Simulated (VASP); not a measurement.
Write the native input for VASP 6.6.1 that does the following.

- Task: single point
- Functional: PBE
- Potentials or basis: VASP PAW PBE potentials, release 64 (Al, P, Be, Se)
- Cutoff: 520 eV
- k mesh: 6 × 6 × 4
- Occupations: gaussian, width 0.03 eV
- Spin: no spin polarisation
- Dipole correction: no
- Further INCAR settings: ALGO = Normal; EDIFF = 1e-06; NBANDS = 26

The structure of BeAlPSe lies in POSCAR:

```
BeAlPSe
1.0
    3.8940047568      0.0000000000      0.0000000000
    0.0000000000      5.5069543292      0.0000000000
    0.0000000000      0.0000000000      7.4887756451
Al P Be Se
2 2 2 2
Direct
    0.0000000000      0.0125761808      0.0093151385
    0.5000000000      0.5125761808      0.2506692929
    0.5000000000      0.2628052344     -0.0086288570
    0.0000000000      0.7628052344      0.2686132884
    0.0000000000      0.9905801406      0.5039975158
    0.5000000000      0.4905801406      0.7559869156
    0.5000000000      0.2340384442      0.5154996823
    0.0000000000      0.7340384442      0.7444847492
```

The input as run:

INCAR

```
SYSTEM = BeAlPSe
ALGO = Normal ; EDIFF = 1E-6
ENCUT = 520 ; GGA = PE
GGA_COMPAT = .False. ; ISIF = 2
ISMEAR = 0 ; LASPH = .True.
LCHARG = .False. ; LREAL = .False.
LWAVE = .False. ; NBANDS = 26
NELM = 120 ; PREC = Accurate
SIGMA = 0.03
```

KPOINTS

```
k-points
0
Gamma
  6 6 4
  0 0 0
```

Potentials or basis: VASP PAW PBE potentials, release 64 (Al, P, Be, Se).

Run with:

```bash
$ cat potpaw_PBE.64/Al/POTCAR potpaw_PBE.64/P/POTCAR potpaw_PBE.64/Be/POTCAR potpaw_PBE.64/Se/POTCAR > POTCAR
$ mpirun -np 1 vasp_std > vasp.out
```

Results of the run:

- Pressure: -3.0 GPa
- Largest force: 0.011 eV/Å
- Band gap on the k mesh: 1.92 eV (least direct gap 1.98 eV)

Caveat: the cell stands under tension.

It took 3.9 min on 1 thread of Intel Xeon 8481C, with other jobs on the host, peak memory 0.37 GiB.
